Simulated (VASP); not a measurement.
# Mg9O8 (a cell with a defect) in VASP: notebook, part 2 of 2

VASP 6.6.1. Earlier steps stand in the parts before.

### Step 3. Molecular dynamics, PBE+D3(BJ)

Contents of INCAR:

```
SYSTEM = Mg9O8
PREC = Accurate
ENCUT = 520
EDIFF = 1E-5
ISMEAR = -1
SIGMA = 0.02
LREAL = Auto
LASPH = .TRUE.
NELM = 80
ALGO = Normal
ISIF = 2
LWAVE = .FALSE.
LCHARG = .FALSE.
GGA = PE
IVDW = 12
IBRION = 0
NSW = 40
POTIM = 1.5
TEBEG = 1500.0
TEEND = 1500.0
ISYM = 0
NELMIN = 4
RANDOM_SEED = 627116 0 0
MDALGO = 2
SMASS = 0
```

Contents of KPOINTS:

```
regular mesh
0
G
  2 2 2
  0 0 0
```

Contents of POSCAR:

```
Mg9O8
1.0
    0.0000000000      3.9160000000      3.9160000000
    3.9160000000      0.0000000000      3.9160000000
    3.9160000000      3.9160000000      0.0000000000
Mg O
9 8
Direct
   -0.0293287400      0.0874953000     -0.0290019200
    0.0052872300     -0.0058710200      0.5089089500
   -0.0212970300      0.4805620300     -0.0197341300
   -0.0195134900      0.4877026600      0.5481911100
    0.5083220100     -0.0057557700      0.0055372200
    0.5003513800     -0.0003911400      0.4994780600
    0.5495563800      0.4872648600     -0.0205113000
    0.5014754800      0.4843915000      0.5014365700
    0.1065084600      0.6599572400      0.1029552100
    0.2483994800      0.2573207500      0.2487069900
    0.2785030400      0.2369206800      0.7437004700
    0.2576279500      0.7431032500      0.2584464500
    0.2868498200      0.7324471300      0.7224374600
    0.7434085800      0.2368671800      0.2787019300
    0.7383600700      0.2481502000      0.7384365600
    0.7253955100      0.7311047500      0.2850589300
    0.7400737700      0.7765371100      0.7403391200
```

Potentials or basis: VASP PAW PBE potentials, release 64 (Mg, O).

Run with:

```sh
$ cat potpaw_PBE.64/Mg/POTCAR potpaw_PBE.64/O/POTCAR > POTCAR
$ mpirun -np 1 vasp_std > vasp.out
```

OUTCAR:

```text
SYSTEM = Mg9O8
   PREC = Accurate
   ENCUT = 520
   EDIFF = 1E-5
   ISMEAR = -1
   LREAL = Auto
   LASPH = .TRUE.
   NELM = 80
   ISIF = 2
   GGA = PE
   IVDW = 12
   IBRION = 0
   NSW = 40
   POTIM = 1.5
   TEBEG = 1500.0
   ISYM = 0
   NELMIN = 4
 IVDW          = 12

 ion  position               nearest neighbor table
   1  0.971  0.087  0.971-  14 1.84  11 1.84  15 1.86   9 1.94   3 2.23  12 2.27   7 2.27   4 2.28
                            16 2.38  13 2.38   2 2.75   5 2.76   6 2.79   6 2.80   5 2.85   2 2.85
   2  0.005  0.994  0.509-  17 1.90  15 1.90  14 1.93  13 1.95  12 1.96  10 1.98   6 2.73   3 2.75
                             5 2.75   8 2.75   1 2.75   4 2.77   4 2.78   5 2.79   8 2.79   6 2.81
   3  0.979  0.481  0.980-  17 1.90  14 1.90  11 1.91   9 1.95  10 2.12  16 2.18  13 2.20   1 2.23
                             7 2.36   4 2.37   5 2.74   2 2.75   8 2.77   8 2.78   2 2.83   5 2.83
[... 378 lines left out ...]

------------------------ aborting loop because EDIFF is reached ----------------------------------------
[... 125 lines left out ...]
--------------------------------------- Ionic step       40  -------------------------------------------

 number of electron      66.0000002 magnetization

 Free energy of the ion-electron system (eV)
  ---------------------------------------------------
  ext. energy  EPLUGINS =         0.00000000
  ---------------------------------------------------
  free energy    TOTEN  =       -60.86328296 eV

  energy without entropy =      -60.85002422  energy(sigma->0) =      -60.85665359

 E-fermi :  13.3388     XC(G=0): -12.5068

 val. band max:       13.3255843786   @ k =   0.5000   0.0000   0.5000
 cond. band min:      13.3507391011   @ k =   0.0000   0.5000   0.5000
 fundamental gap:      0.0251547225
 Fermi energy:        13.3388401252

 k-point     1 :       0.0000    0.0000    0.0000
  band No.  band energies     occupation
      1     -13.1581      2.00000
      2     -11.6920      2.00000
      3     -11.2509      2.00000
      4     -11.0972      2.00000
      5     -10.9814      2.00000
      6     -10.6553      2.00000
[... 403 lines left out ...]
  ENERGY OF THE ELECTRON-ION-THERMOSTAT SYSTEM (eV)
  ---------------------------------------------------
% ion-electron   TOTEN  =       -67.956395  see above
  kinetic energy EKIN   =         3.891520
  kin. lattice  EKIN_LAT=         0.000000  (temperature 1881.62 K)
  nose potential ES     =        -7.551775
  nose kinetic   EPS    =         0.126658
  ---------------------------------------------------
  total energy   ETOTAL =       -71.489992 eV
```

CONTCAR:

```text
Mg9O8
   1.00000000000000
     0.0000000000000000    3.9159999999999999    3.9159999999999999
     3.9159999999999999    0.0000000000000000    3.9159999999999999
     3.9159999999999999    3.9159999999999999    0.0000000000000000
  Mg              O
     9     8
Direct
     1.0710033915323742    0.0709667758097575    1.0371314674960406
    -0.0172431695545593    0.9745580691381347    0.6005222563011913
     0.9593426997072934    0.5092400612269301    0.9653201388189628
     0.9580316878339717    0.4625573270857458    0.5696957598123400
     0.5021749533666457    0.9813443319224273   -0.0077825167933204
     0.5108988807514807    0.9883926824182555    0.4812376835186100
[... 9 lines left out ...]
     0.7539079510728479    0.7524229145954012    0.2509747339437386
     0.7553306202528134    0.7956381698149551    0.6802756659411108

  0.19106334E-02  0.84375605E-02  0.14395465E-01
  0.12408192E-01 -0.10991584E-01 -0.78193233E-02
  0.73666570E-02  0.44867067E-03 -0.10866550E-01
  0.63525486E-02  0.17246954E-02 -0.52269668E-02
  0.60783218E-02  0.10765540E-01  0.99516533E-02
 -0.51661245E-02 -0.24902328E-02  0.33863907E-02
[... 9 lines left out ...]
 -0.56605020E-02 -0.16491351E-01  0.47957000E-02
  0.32920790E-03  0.20142419E-01 -0.12608510E-01

           1
   1.50000000000000
 -0.11928709E+01  0.26097679E-01  0.22443092E-01 -0.12171413E+01
  0.75010489E-01  0.72473774E-01  0.36356326E-01
  0.97677769E+00  0.97754207E+00  0.60229114E+00
  0.95593657E+00  0.50848382E+00  0.96889813E+00
  0.95614427E+00  0.46244258E+00  0.57224381E+00
  0.50497862E+00  0.98235259E+00  0.99353749E+00
  0.51205994E+00  0.98852876E+00  0.47912275E+00
[... 43 lines left out ...]
  0.00000000E+00  0.00000000E+00  0.00000000E+00
  0.00000000E+00  0.00000000E+00  0.00000000E+00
```

Wall time 69 min (1 thread of Intel Xeon 8259CL, shared host); peak memory 0.36 GiB.

What came out:

- Dispersion energy per atom: -0.417 eV

The path:
| step | potential energy change (eV) | largest force (eV/Å) | pressure (GPa) | volume (Å³) | temperature (K) |
| --- | --- | --- | --- | --- | --- |
| 1 | 0.0000 | 0.1286 | 115.68 | 120.10 | 1501 |
| 2 | 0.0674 | 0.7993 | 115.45 | 120.10 | 1468 |
| 3 | 0.2739 | 1.5891 | 115.57 | 120.10 | 1370 |
| 4 | 0.5883 | 2.3122 | 116.09 | 120.10 | 1222 |
| 5 | 0.9669 | 2.9016 | 116.84 | 120.10 | 1049 |
| 6 | 1.3588 | 3.3204 | 117.70 | 120.10 | 874 |
| 7 | 1.7152 | 3.5272 | 118.49 | 120.10 | 722 |
| 8 | 1.9972 | 3.5613 | 119.11 | 120.10 | 611 |
| 9 | 2.1825 | 3.5642 | 119.49 | 120.10 | 552 |
| 10 | 2.2670 | 3.4198 | 119.67 | 120.10 | 547 |
| 11 | 2.2646 | 3.1895 | 119.61 | 120.10 | 595 |
| 12 | 2.2038 | 3.0499 | 119.47 | 120.10 | 686 |
| 13 | 2.1238 | 3.0233 | 119.34 | 120.10 | 807 |
| 14 | 2.0669 | 2.9111 | 119.33 | 120.10 | 941 |
| 15 | 2.0700 | 2.7718 | 119.77 | 120.10 | 1071 |
| 16 | 2.1589 | 3.2899 | 120.41 | 120.10 | 1185 |
| 17 | 2.3434 | 3.7167 | 121.43 | 120.10 | 1273 |
| 18 | 2.6139 | 4.3524 | 122.79 | 120.10 | 1335 |
| 19 | 2.9432 | 4.7758 | 124.43 | 120.10 | 1381 |
| 20 | 3.2903 | 4.9607 | 126.00 | 120.10 | 1428 |
| 21 | 3.6111 | 4.8912 | 127.37 | 120.10 | 1498 |
| 22 | 3.8689 | 5.0276 | 128.43 | 120.10 | 1611 |
| 23 | 4.0442 | 5.5423 | 129.13 | 120.10 | 1781 |
| 24 | 4.1465 | 5.8977 | 129.58 | 120.10 | 2006 |
| 25 | 4.2137 | 6.0492 | 129.81 | 120.10 | 2264 |
| 26 | 4.3033 | 5.9261 | 129.97 | 120.10 | 2516 |
| 27 | 4.4650 | 6.2867 | 130.01 | 120.10 | 2717 |
| 28 | 4.7228 | 6.5398 | 130.07 | 120.10 | 2834 |
| 29 | 5.0736 | 5.9801 | 130.31 | 120.10 | 2849 |
| 30 | 5.5018 | 6.5265 | 130.79 | 120.10 | 2762 |
| 31 | 5.9886 | 7.5004 | 131.54 | 120.10 | 2584 |
| 32 | 6.5076 | 8.0974 | 132.58 | 120.10 | 2343 |
| 33 | 7.0150 | 8.2816 | 133.75 | 120.10 | 2075 |
| 34 | 7.4443 | 8.0862 | 134.90 | 120.10 | 1829 |
| 35 | 7.7172 | 7.5708 | 135.75 | 120.10 | 1652 |
| 36 | 7.7759 | 6.8439 | 136.11 | 120.10 | 1575 |
| 37 | 7.6199 | 6.5321 | 135.97 | 120.10 | 1598 |
| 38 | 7.3188 | 6.2098 | 135.43 | 120.10 | 1685 |
| 39 | 6.9674 | 7.1948 | 134.79 | 120.10 | 1789 |
| 40 | 6.6166 | 9.5395 | 134.09 | 120.10 | 1882 |

Caveat: the k points lie up to 0.69 Å⁻¹ apart.
